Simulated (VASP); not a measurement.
**Al: relaxation of cell and atoms with LDA**

Crystal: Al.

```
Al
1.0
     0.00000    1.99159    1.99159
     1.99159    0.00000    1.99159
     1.99159    1.99159    0.00000
Al
1
Direct
  0.00000 0.00000 0.00000
```

| Item | Value |
| --- | --- |
| Program | VASP 6.6.1 |
| Task | relaxation of cell and atoms |
| Functional | LDA |
| Potentials or basis | VASP PAW LDA potentials, release 64 (Al) |
| Cutoff | 500 eV |
| k mesh | 16 × 16 × 16 |
| Occupations | fermi-dirac, width 0.08 eV |
| Spin | no spin polarisation |
| Dipole correction | no |
| Further INCAR settings | ALGO = Normal; EDIFF = 1e-07; IBRION = 2; EDIFFG = -0.005; NSW = 60; ISIF = 3 |

The relaxed volume is 15.82 Å³/atom. The relaxed cell is a = 2.818 Å, b = 2.818 Å, c = 2.818 Å, α = 60.00°, β = 60.00°, γ = 60.00° and the space group after relaxing (to 0.1 Å) is Fm-3m (No. 225). The energy gained by relaxing is 0.0 meV/atom, the ionic steps are 2 and the pressure after relaxing is 0.0 GPa. The band gap on the k mesh is zero (an odd number of electrons rules out a gap without spin polarisation).

Final structure:
```
Al
1.0
     0.00000    1.99260    1.99260
     1.99260    0.00000    1.99260
     1.99260    1.99260    0.00000
Al
1
Direct
  0.00000 0.00000 0.00000
```

Levels at points of the mesh, in eV from the Fermi level:
```tsv
k point	band 1	band 2	band 3	band 4	band 5
(0.00, 0.00, 0.00)	-11.43	12.76	12.76	12.76	14.41
(0.50, 0.00, 0.00)	-4.75	-4.49	11.59	11.59	11.65
(0.50, 0.50, 0.00)	-3.03	-1.66	5.27	5.70	5.70
```

Wall time 8.8 s on 1 thread of Intel(R) Xeon(R) Processor (Emerald Rapids), on a shared host, peak memory 0.13 GiB.
